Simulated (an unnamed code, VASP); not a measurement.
**One calculation of AlSe, two programs**

```xyz
2
Lattice="3.1200 0.0000 0.0000 -1.5600 2.7020 0.0000 0.0000 0.0000 5.8513" Properties=species:S:1:pos:R:3 pbc="T T T"
Al    0.0000    0.0000    0.0000
Se    0.0000    0.0000    2.9256
```

Alike in both runs: task relaxation of cell and atoms; functional PBE; k mesh 6 × 6 × 4; occupations gaussian, width 0.1 eV; no spin polarisation.

```csv
,VASP,unnamed code
version,VASP 6.6.1,unnamed code
potentials or method,"VASP PAW PBE potentials, release 64 (Al, Se), cutoff 600 eV","scalar-relativistic, plane waves, PAW"
valence electrons in the cell,9,19
```

```tsv
	VASP	unnamed code	unnamed code less VASP
gap on the k mesh at the Fermi level, each at its own relaxed structure (eV)	none	none	-
relaxed volume (Å³/atom)	19.47	19.45	-0.022
relaxed cell length with the largest relative difference (Å)	2.947	2.943	-0.0032
```

A gap of «none» marks a metal or a gap that the smearing closes. VASP's potentials hold 9 valence electrons a cell and the unnamed code's 19, so a difference there can come from the potentials and not from the codes.

The k mesh is coarse, so the values compare programs but aren't converged. Noted on VASP's run: the volume moved by over 15 %.

How long it took:

|  | VASP | unnamed code |
| --- | --- | --- |
| wall time | not given | 6.8 s |
| run on | 1 core | 1 thread |
| processor | AMD EPYC 7R13 | Arm Neoverse V1 |
| launch command | `mpirun -np 1 vasp_std > vasp.out` | `dft run input.yaml --threads 1 --pin off --max-ram 2048MiB --backend cpu --events-out ev --progress --plain --runs-dir out` |

Each run was timed once on a host shared with other jobs, which can slow it. The unnamed code's time covers its whole relaxation, of 6 steps. The unnamed code was a development build. These times show the scale of the cost.
